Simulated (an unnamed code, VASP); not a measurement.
## Two plane-wave programs on SiGe

INCAR

```
SYSTEM = SiGe
ALGO = Normal
EDIFF = 1E-6
ENCUT = 520
GGA = PS
ISIF = 2
ISMEAR = 0
LASPH = .True.
LCHARG = .False.
LREAL = .False.
LWAVE = .False.
NBANDS = 26
NELM = 100
PREC = Accurate
SIGMA = 0.03
```

The input KPOINTS:

```
k-points
0
Gamma
  12 12 6
  0 0 0
```

The input POSCAR:

```
SiGe
1.0
    4.0018446113      0.0000000000      0.0000000000
   -2.0009223057      3.4656990954      0.0000000000
    0.0000000000      0.0000000000      6.6106243379
Si Ge
2 2
Direct
    0.6666666667      0.3333333333      0.8745463082
    0.3333333333      0.6666666667      0.3745463082
    0.6666666667      0.3333333333      0.4771721773
    0.3333333333      0.6666666667     -0.0228278227
```

Input for the unnamed code:

```yaml
crystal:
  lattice:
    - [4.0018446113, 0.0, 0.0]
    - [-2.0009223057, 3.4656990954, 0.0]
    - [0.0, 0.0, 6.6106243379]
  atoms:
    - { symbol: Si, position: [0.6666666667, 0.3333333333, 0.8745463082] }
    - { symbol: Si, position: [0.3333333333, 0.6666666667, 0.3745463082] }
    - { symbol: Ge, position: [0.6666666667, 0.3333333333, 0.4771721773] }
    - { symbol: Ge, position: [0.3333333333, 0.6666666667, -0.0228278227] }
basis:
  ecutwfc: 420
kpoints:
  mp_grid: { grid: [12, 12, 6] }
hamiltonian:
  xc: pbesol
  pseudopotentials: { kind: paw, paw: { folder: soft_1 } }
scf:
  occupations: { method: gaussian, width: 0.03 }
output:
  forces: true
  stress: true
  eigenvalues: true
```

Alike in both runs: task single point; functional PBEsol; k mesh 12 × 12 × 6; occupations gaussian, width 0.03 eV; no spin polarisation.

```csv
,VASP,unnamed code
version,VASP 6.6.1,unnamed code
potentials or method,"VASP PAW PBE potentials, release 64 (Si, Ge_d)","scalar-relativistic, plane waves, PAW"
plane-wave cutoff (eV),520,420
valence electrons in the cell,36,36
```

```tsv
	VASP	unnamed code	unnamed code less VASP
gap on the k mesh at the Fermi level (eV)	none	none	-
pressure (GPa)	-4.6	-4.6	+0.01
traceless stress, the component that is largest in VASP (GPa)	-3.14	-3.16	-0.015
rms of the force components (eV/Å)	0.697	0.699	+0.0013
```

VASP's potentials were made for PBE, not for PBEsol, and the unnamed code warns of the same on its side. Atom by atom the forces differ by 0.001 eV/Å (rms over components). A gap of «none» marks a metal or a gap that the smearing closes.

Run times:

- unnamed code: 14 s of wall time on 1 thread of an Intel Xeon Platinum 8259CL (Skylake/Cascade Lake), started by `dft run input.yaml --threads 1 --pin off --max-ram 2048MiB --backend cpu --events-out ev --progress --plain --runs-dir out`.

Each run was timed once on a shared host, so it is rough. A time includes anything else that the run computed. The unnamed code was a development build.
